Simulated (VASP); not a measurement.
## RaTe: single point with r2SCAN

Crystal: RaTe.

```
Ra Te
1.0
    -0.03633    3.63293    3.63293
     3.59660    0.00000    3.59660
     3.63293    3.63293   -0.03633
Ra Te
1 1
Direct
  0.50000 0.50000 0.50000
  0.00000 0.00000 0.00000
```

```json
{"Program": "VASP 6.6.1", "Task": "single point", "Functional": "r2SCAN", "Potentials or basis": "VASP PAW PBE potentials, release 64 (Ra_sv, Te)", "Cutoff": "520 eV", "k mesh": "6 × 6 × 6", "Occupations": "gaussian, width 0.05 eV", "Spin": "no spin polarisation"}
```

- Pressure: 0.0 GPa
- Band gap on the k mesh: 2.22 eV (least direct gap 2.44 eV)

Stress tensor (GPa, compression positive):
```
-0.01  0.00  0.21
 0.00 -0.01  0.00
 0.21  0.00 -0.01
```

Levels at points of the mesh, in eV from the valence-band top:
```
           k point  band 5  band 6  band 7  band 8  band 9  band 10  band 11  band 12
(0.00, 0.00, 0.00)   -9.58   -0.06   -0.03    0.00    2.92     3.66     3.74     3.81
(0.50, 0.00, 0.00)   -8.67   -2.02   -0.91   -0.85    4.57     5.50     5.93     6.04
(0.00, 0.50, 0.00)   -8.68   -2.01   -0.96   -0.90    4.56     5.53     5.97     6.11
(0.50, 0.50, 0.00)   -9.39   -0.77   -0.26   -0.25    2.22     4.69     5.58     6.64
(0.50, 0.00, 0.50)   -9.39   -0.77   -0.29   -0.22    2.22     4.70     5.59     6.64
```

Run time: 3.1 min on 1 thread of Intel(R) Xeon(R) Platinum 8559C (Emerald Rapids) (shared host), peak memory 0.32 GiB.

Caveat: the PAW data sets were made with another functional, which shifts forces and pressure a little; spin-orbit coupling is left out, which moves the levels of the heavy elements. A k mesh can miss the band edges.
